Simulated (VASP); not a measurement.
A run of VASP 6.6.1 is set up as follows.

Contents of INCAR:

```
SYSTEM = BeTe
PREC = Accurate
ENCUT = 600
EDIFF = 1E-8
ISMEAR = 0
SIGMA = 0.01
LREAL = .False.
LASPH = .True.
NELM = 100
ALGO = Normal
ISIF = 3
LWAVE = .False.
LCHARG = .False.
IBRION = 6
NFREE = 2
POTIM = 0.015
NSW = 1
```

File KPOINTS:

```
Automatic mesh
0
Gamma
  8 8 8
  0 0 0
```

The input POSCAR:

```
BeTe
1.0
    0.0000000000      2.7259429950      2.7259429950
    2.7259429950      0.0000000000      2.7259429950
    2.7259429950      2.7259429950      0.0000000000
Be Te
1 1
Direct
    0.0000000000      0.0000000000      0.0000000000
    0.7500000000      0.7500000000      0.7500000000
```

Potentials or basis: VASP PAW LDA potentials, release 64 (Be, Te).

Command:

```bash
$ cat potpaw_LDA.64/Be/POTCAR potpaw_LDA.64/Te/POTCAR > POTCAR
$ mpirun -np 1 vasp_std > vasp.out
```

Estimate the elastic constants C11, C12, C44.

124, 59, 58 GPa.

Estimate the Voigt bulk modulus.

81 GPa.

What does it give for the highest phonon frequency at Γ, LO-TO splitting left out?

521 cm⁻¹.

Clamped-ion elastic tensor (GPa):
```
124  59  59   0   0   0
 59 124  59   0   0   0
 59  59 124   0   0   0
  0   0   0  81   0   0
  0   0   0   0  81   0
  0   0   0   0   0  81
```

Pressure term: the cell is under a pressure of 4.3 GPa, the mean of the first three numbers on the first "in kB" line of OUTCAR. By the convention of its IBRION = 6 tables, VASP leaves the pressure out of the nine constants of the upper-left block (C11, C12, …, C33). The slopes of stress against strain, which give the moduli and decide stability, include it. So 4.3 GPa was added to those nine, and the others, such as C44, are unchanged. That makes C11 124 GPa in place of 120, and the Voigt bulk modulus 81 GPa in place of 76.

Caveat: the cell is under stress, which shifts elastic constants.

Run time: the LDA elastic-constant run behind this (2 atoms in its input) took 2.2 min on one MPI rank of Intel Xeon 6975P-C (Granite Rapids). The host was shared with other jobs.
